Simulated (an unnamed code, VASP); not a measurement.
## One calculation of Se, two programs

The input INCAR:

```
ALGO = Normal ; EDIFF = 1E-6
ENCUT = 520 ; GGA = PE
ISIF = 2 ; ISMEAR = -1
LASPH = T ; LCHARG = F
LREAL = F ; LWAVE = F
NBANDS = 27 ; NELM = 60
PREC = Accurate ; SIGMA = 0.01
```

The input KPOINTS:

```
k-points
0
Gamma
  6 6 6
```

File POSCAR:

```
Se
1.0
    5.5650285483      3.2129707304      1.4461923599
   -5.5650285483      3.2129707304      1.4461923599
    0.0000000000     -6.4259414609      1.4461923599
Se
6
Direct
    0.2806600000      0.1625100000      0.9181800000
    0.9181800000      0.2806600000      0.1625100000
    0.1625100000      0.9181800000      0.2806600000
    0.7193400000      0.8374900000      0.0818200000
    0.0818200000      0.7193400000      0.8374900000
    0.8374900000      0.0818200000      0.7193400000
```

Input for the unnamed code:

```yaml
crystal:
  lattice:
    - [5.5650285483, 3.2129707304, 1.4461923599]
    - [-5.5650285483, 3.2129707304, 1.4461923599]
    - [0.0, -6.4259414609, 1.4461923599]
  atoms:
    - { symbol: Se, position: [0.28066, 0.16251, 0.91818] }
    - { symbol: Se, position: [0.91818, 0.28066, 0.16251] }
    - { symbol: Se, position: [0.16251, 0.91818, 0.28066] }
    - { symbol: Se, position: [0.71934, 0.83749, 0.08182] }
    - { symbol: Se, position: [0.08182, 0.71934, 0.83749] }
    - { symbol: Se, position: [0.83749, 0.08182, 0.71934] }
kpoints:
  mp_grid: { grid: [6, 6, 6] }
  band_path:
    path:
      - [0.0, 0.0, 0.0]
      - [0.5, 0.0, 0.0]
      - [0.5, -0.5, 0.5]
      - [0.200433267, -0.799566733, 0.200433267]
      - [0.200433267, 0.200433267, 0.200433267]
      - [0.0, 0.0, 0.0]
      - [0.5, -0.5, 0.0]
    npoints: 5
scf:
  occupations: { method: fermi_dirac, width: 0.01 }
hamiltonian:
  xc: pbe
  pseudopotentials: { kind: all_electron, lapw: { basis_error: 0.001 } }
output:
  forces: true
  stress: true
  eigenvalues: true
```

Change from the starting cell: volume scaled by 0.94.

Alike in both runs: task single point; functional PBE; k mesh 6 × 6 × 6; occupations fermi-dirac, width 0.01 eV; no spin polarisation.

```csv
,VASP,unnamed code
version,VASP 6.6.1,unnamed code
potentials or method,"VASP PAW PBE potentials, release 64 (Se), cutoff 520 eV","all-electron LAPW, scalar-relativistic"
```

|  | VASP | unnamed code | unnamed code less VASP |
| --- | --- | --- | --- |
| gap on the k mesh at the Fermi level (eV) | 1.31 | 1.32 | +0.014 |
| pressure (GPa) | 7.0 | 6.8 | -0.21 |
| traceless stress, the component that is largest in VASP (GPa) | -1.85 | -1.77 | +0.078 |
| rms of the force components (eV/Å) | 0.746 | 0.713 | -0.0334 |

Atom by atom the forces differ by 0.034 eV/Å (rms over components). The unnamed code ran all-electron here, and VASP with PAW potentials.

Time and hardware:

- unnamed code: 81 s of wall time on 2 threads of an Intel Xeon Platinum 8488C (Sapphire Rapids), started by `dft run input.yaml --threads 2 --pin off --max-ram 6144MiB --backend cpu --events-out ev --progress --plain --runs-dir out`.

Each run was timed once on a host shared with other jobs, which can slow it. A time includes anything else that the run computed. The unnamed code was a development build. These times show the scale of the cost.
